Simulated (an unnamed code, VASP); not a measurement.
# Os in VASP and in the unnamed code

Contents of INCAR:

```
SYSTEM = Os
PREC = Accurate
ENCUT = 600
EDIFF = 1E-6
ISMEAR = 0
SIGMA = 0.1
LREAL = .FALSE.
LASPH = .TRUE.
NELM = 60
ALGO = Fast
ISIF = 3
LWAVE = .FALSE.
LCHARG = .FALSE.
GGA = PE
IBRION = 2
NSW = 80
EDIFFG = -0.05
```

The input KPOINTS:

```
regular mesh
0
G
  8 8 8
  0 0 0
```

Contents of POSCAR:

```
Os
1.0
    0.0000000000      1.9632567259      1.9632567259
    1.9632567259      0.0000000000      1.9632567259
    1.9632567259      1.9632567259      0.0000000000
Os
1
Direct
    0.0000000000      0.0000000000      0.0000000000
```

Input for the unnamed code:

```yaml
crystal:
  lattice:
    - [0.0, 1.9632567259, 1.9632567259]
    - [1.9632567259, 0.0, 1.9632567259]
    - [1.9632567259, 1.9632567259, 0.0]
  atoms:
    - { symbol: Os, position: [0.0, 0.0, 0.0] }
basis:
  ecutwfc: 420
kpoints:
  mp_grid: { grid: [8, 8, 8] }
hamiltonian:
  xc: pbe
scf:
  occupations: { method: gaussian, width: 0.1 }
output:
  forces: true
  stress: true
  eigenvalues: true
relax:
  adjacent_minimum: "off"
  f_tol: 0.05
  max_steps: 60
  cell: { stress_tol: 0.5 }
```

Alike in both runs: task relaxation of cell and atoms; functional PBE; k mesh 8 × 8 × 8; occupations gaussian, width 0.1 eV; no spin polarisation.

|  | VASP | unnamed code |
| --- | --- | --- |
| version | VASP 6.6.1 | unnamed code |
| potentials or method | VASP PAW PBE potentials, release 64 (Os) | scalar-relativistic, plane waves, PAW |
| plane-wave cutoff (eV) | 600 | 420 |
| valence electrons in the cell | 8 | 16 |

The unnamed code gave:

```
gap on the k mesh at the Fermi level, each at its own relaxed structure (eV)  : none
relaxed volume (Å³/atom)                                                      : 14.33
relaxed length of the cell vector where the two differ most in proportion (Å) : 2.726
```

Q: Which values does VASP return?

A: gap on the k mesh at the Fermi level, each at its own relaxed structure (eV): none; relaxed volume (Å³/atom): 14.33; relaxed length of the cell vector where the two differ most in proportion (Å): 2.727.

A gap of «none» marks a metal or a gap that the smearing closes. VASP's potentials hold 8 valence electrons a cell and the unnamed code's 16, so a difference there can come from the potentials and not from the codes.

Neither program's run includes spin-orbit coupling.

How long it took:

- unnamed code: 4.3 s of wall time on 1 thread of an Arm Neoverse N1, started by `dft run input.yaml --threads 1 --pin off --max-ram 1331MiB --backend cpu --events-out ev --progress --plain --runs-dir out`.

Each time is that of a single run on a host shared with other jobs, which can slow it. The unnamed code's time covers its whole relaxation, of 5 steps. The unnamed code was a development build. These times show the scale of the cost.
